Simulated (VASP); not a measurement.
Runs of VASP 6.6.1 on C. The structure is that of space group Fmmm (No. 69), or close to it. The cells are those of the table. 

```tsv
cell	pressure (GPa)	largest force (eV/Å)
a = 2.452, b = 2.452, c = 8.707 Å, angles 90.0, 90.0, 121.2°, 4 atoms	8.3	0.29
a = 2.482, b = 2.482, c = 8.707 Å, angles 90.0, 90.0, 123.5°, 4 atoms	9.6	0.88
a = 2.396, b = 2.396, c = 8.707 Å, angles 90.0, 90.0, 116.4°, 4 atoms	(a)	1.21
a = 2.424, b = 2.424, c = 8.707 Å, angles 90.0, 90.0, 118.8°, 4 atoms	8.4	0.32
```

Alike in all rows: task single point; level PBE; potentials or basis VASP PAW PBE potentials, release 64 (C); no spin polarisation; k mesh 18 × 18 × 6; cutoff (eV) 520; smearing gaussian 0.15 eV.

Estimate the missing entries.

(a) 9.7.

Caveats: this functional lacks dispersion, which binds layers or chains, so the pressure and a relaxed spacing across them are unreliable; the stress differs along the axes, from -0 to 21 GPa (at least some runs); the stress differs along the axes, from -12 to 41 GPa (at least some runs); forces of over 1 eV/Å act on the atoms, so gaps and moduli don't describe the material at rest (at least some runs).

Time and hardware: 4 timed runs behind this (PBE single point; inputs of 4 atoms) took 1.7 to 1.8 min of wall time each, on one MPI rank of Intel Xeon 6975P-C (Granite Rapids). Launch command: `mpirun -np 1 vasp_std > vasp.out`. The hosts were shared with other jobs, which can slow a run.
